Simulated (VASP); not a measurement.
## FrI: single point with r2SCAN

Crystal: FrI.

```xyz
2
Lattice="0.0000 3.9439 3.9439 3.9439 0.0000 3.9439 3.9439 3.9439 0.0000" Properties=species:S:1:pos:R:3 pbc="T T T"
Fr    3.9439    3.9439    3.9439
I     0.0000    0.0000    0.0000
```

```json
{"Program": "VASP 6.6.1", "Task": "single point", "Functional": "r2SCAN", "Potentials or basis": "VASP PAW PBE potentials, release 64 (Fr_sv, I)", "Cutoff": "550 eV", "k mesh": "6 × 6 × 6", "Occupations": "gaussian, width 0.05 eV", "Spin": "no spin polarisation", "Dipole correction": "no", "Further INCAR settings": "ALGO = Normal; EDIFF = 1e-06; NBANDS = 15"}
```

- Pressure: 0.2 GPa
- Band gap on the k mesh: 4.13 eV

Levels at points of the mesh, in eV from the valence-band top:
```tsv
k point	band 4	band 5	band 6	band 7	band 8	band 9	band 10	band 11	band 12	band 13
(0.00, 0.00, 0.00)	-5.76	-5.76	0.00	0.00	0.00	4.13	6.25	6.25	6.25	7.08
(0.50, 0.00, 0.00)	-5.76	-5.74	-0.79	-0.33	-0.33	6.38	6.76	8.24	8.24	8.70
(0.50, 0.50, 0.00)	-5.86	-5.86	-0.14	-0.03	-0.03	4.87	6.29	8.01	8.21	8.28
```

Wall time 2.4 min on 1 thread of Intel Xeon 8259CL, with other jobs on the host, peak memory 0.39 GiB.

Caveat: the PAW data sets were made with another functional, which shifts forces and pressure a little; spin-orbit coupling is left out, which moves the levels of the heavy elements.
